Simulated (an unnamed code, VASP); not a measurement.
# Ti3H in VASP and in the unnamed code

Contents of INCAR:

```
SYSTEM = Ti3H
PREC = Accurate ; ENCUT = 520
EDIFF = 1E-6 ; ISMEAR = 0
SIGMA = 0.1 ; LREAL = .False.
LASPH = .True. ; NELM = 100
ALGO = Normal ; ISIF = 2
LWAVE = .False. ; LCHARG = .True.
LDIPOL = .True. ; IDIPOL = 3
DIPOL = 0.5 0.5 0.308 ; GGA = PE
LELF = .True. ; LVHAR = .True.
LVACPOTAV = .True. ; NBANDS = 47
```

File KPOINTS:

```
regular mesh
0
Gamma
  6 6 1
  0 0 0
```

POSCAR

```
Ti3H
1.0
    4.6037402164      0.0000000000      0.0000000000
   -2.3018701082      3.9869559799      0.0000000000
    0.0000000000      0.0000000000     22.4968206792
Ti H
6 2
Direct
    0.6666666667      0.3333333333      0.1778029019
    0.3333333333      0.6666666667      0.2195747837
    0.0000000000      0.0000000000      0.2613466656
    0.6666666667      0.3333333333      0.2980472718
    0.3333333333      0.6666666667      0.3304570052
    0.0000000000      0.0000000000      0.3776898434
    0.4294052260      1.0000000000      0.3976926699
    0.5705947740      1.0000000000      0.3976926699
```

Input for the unnamed code:

```yaml
crystal:
  lattice:
    - [4.6037402164, 0.0, 0.0]
    - [-2.3018701082, 3.9869559799, 0.0]
    - [0.0, 0.0, 22.4968206792]
  atoms:
    - { symbol: Ti, position: [0.6666666667, 0.3333333333, 0.1778029019] }
    - { symbol: Ti, position: [0.3333333333, 0.6666666667, 0.2195747837] }
    - { symbol: Ti, position: [0.0, 0.0, 0.2613466656] }
    - { symbol: Ti, position: [0.6666666667, 0.3333333333, 0.2980472718] }
    - { symbol: Ti, position: [0.3333333333, 0.6666666667, 0.3304570052] }
    - { symbol: Ti, position: [0.0, 0.0, 0.3776898434] }
    - { symbol: H, position: [0.429405226, 1.0, 0.3976926699] }
    - { symbol: H, position: [0.570594774, 1.0, 0.3976926699] }
basis:
  ecutwfc: 420
kpoints:
  mp_grid: { grid: [6, 6, 1] }
hamiltonian:
  xc: pbe
  pseudopotentials: { kind: paw, paw: { folder: soft_1 } }
scf:
  occupations: { method: gaussian, width: 0.1 }
output:
  forces: true
  eigenvalues: true
efield:
  axis: 3
  dipole_correction: true
  ramp_width: 0.04
```

Alike in both runs: task single point; functional PBE; k mesh 6 × 6 × 1; occupations gaussian, width 0.1 eV; no spin polarisation.

|  | VASP | unnamed code |
| --- | --- | --- |
| version | VASP 6.6.1 | unnamed code |
| potentials or method | VASP PAW PBE potentials, release 64 (Ti_sv, H) | scalar-relativistic, plane waves, PAW |
| plane-wave cutoff (eV) | 520 | 420 |
| valence electrons in the cell | 74 | 74 |

|  | VASP | unnamed code | unnamed code less VASP |
| --- | --- | --- | --- |
| gap on the k mesh at the Fermi level (eV) | none | none | - |
| rms of the force components (eV/Å) | 2.114 | 2.100 | -0.0137 |
| work function, face that differs most (eV) | 3.39 | 3.39 | +0.004 |

Atom by atom the forces differ by 0.015 eV/Å (rms over components). A gap of «none» marks a metal or a gap that the smearing closes.

Run times:

|  | VASP | unnamed code |
| --- | --- | --- |
| wall time | not given | 42 s |
| run on | 1 core | 1 thread |
| processor | AMD EPYC 7R13 | Arm Neoverse V1 |
| launch command | `mpirun -np 1 vasp_std > vasp.out` | `dft run input.yaml --threads 1 --pin off --max-ram 3072MiB --backend cpu --events-out ev --progress --plain --runs-dir out` |

Each run was timed once on a host shared with other jobs, which can slow it. A run may also have computed things that aren't shown. The unnamed code was a development build. These times show the scale of the cost.
